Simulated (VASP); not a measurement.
Set up this calculation in VASP 6.6.1, as the native input.

```yaml
Task: single point
Functional: r2SCAN
Potentials_or_basis: VASP PAW PBE potentials, release 64 (Bi_d, Te, I)
Cutoff: 440 eV
k_mesh: 6 × 6 × 1
Occupations: gaussian, width 0.01 eV
Spin: no spin polarisation
Dipole_correction: yes
Further_INCAR_settings: ALGO = Normal; EDIFF = 1e-06; NBANDS = 21
```

System: BiTeI, a slab with vacuum.

```xyz
3
Lattice="4.4018 0.0000 0.0000 -2.2009 3.8121 0.0000 0.0000 0.0000 30.7953" Properties=species:S:1:pos:R:3 pbc="T T T"
Bi    0.0000    0.0000    9.1244
Te    0.0000    2.5414   10.8162
I     2.2009    1.2707    7.0594
```

These files were run (other wordings do the same):

POSCAR

```
BiTeI
1.0
    4.4018411443      0.0000000000      0.0000000000
   -2.2009205721      3.8121062544      0.0000000000
    0.0000000000      0.0000000000     30.7952756536
Bi Te I
1 1 1
Direct
    0.0000000000      0.0000000000      0.2962930914
    0.3333333333      0.6666666667      0.3512277725
    0.6666666667      0.3333333333      0.2292369967
```

INCAR.step1

```
SYSTEM = BiTeI
PREC = Accurate
ENCUT = 440
ISMEAR = 0
SIGMA = 0.01
LREAL = .FALSE.
LASPH = .TRUE.
NELM = 120
LDIPOL = .TRUE.
IDIPOL = 3
DIPOL = 0.5 0.5 0.292
NBANDS = 21
GGA = PE
ALGO = Normal
EDIFF = 1E-5
LWAVE = .TRUE.
LCHARG = .FALSE.
GGA_COMPAT = .FALSE.
NELMDL = -8
```

INCAR.step2

```
SYSTEM = BiTeI
PREC = Accurate
ENCUT = 440
EDIFF = 1E-6
ISMEAR = 0
SIGMA = 0.01
LREAL = .FALSE.
LASPH = .TRUE.
NELM = 120
ALGO = Normal
ISIF = 2
LWAVE = .FALSE.
LCHARG = .FALSE.
LDIPOL = .TRUE.
IDIPOL = 3
DIPOL = 0.5 0.5 0.292
METAGGA = R2SCAN
LMIXTAU = .TRUE.
NBANDS = 21
ISTART = 1
GGA_COMPAT = .FALSE.
```

KPOINTS

```
Automatic mesh
0
G
  6 6 1
  0 0 0
```

Potentials or basis: VASP PAW PBE potentials, release 64 (Bi_d, Te, I).

Command:

```sh
$ cat potpaw_PBE.64/Bi_d/POTCAR potpaw_PBE.64/Te/POTCAR potpaw_PBE.64/I/POTCAR > POTCAR
$ cp INCAR.step1 INCAR
$ mpirun -np 1 vasp_std > vasp.out
$ cp INCAR.step2 INCAR
$ mpirun -np 1 vasp_std > vasp.out
```

Results of the run:

```json
{
 "Largest force": "0.012 eV/Å",
 "Band gap on the k mesh": "1.85 eV (least direct gap 2.24 eV)"
}
```

Caveat: the PAW data sets were made with another functional, which shifts forces and pressure a little; spin-orbit coupling is left out, which moves the levels of the heavy elements.

Run time: 11 min on 1 thread of Intel(R) Xeon(R) Processor (Emerald Rapids), on a shared host, peak memory 0.54 GiB.
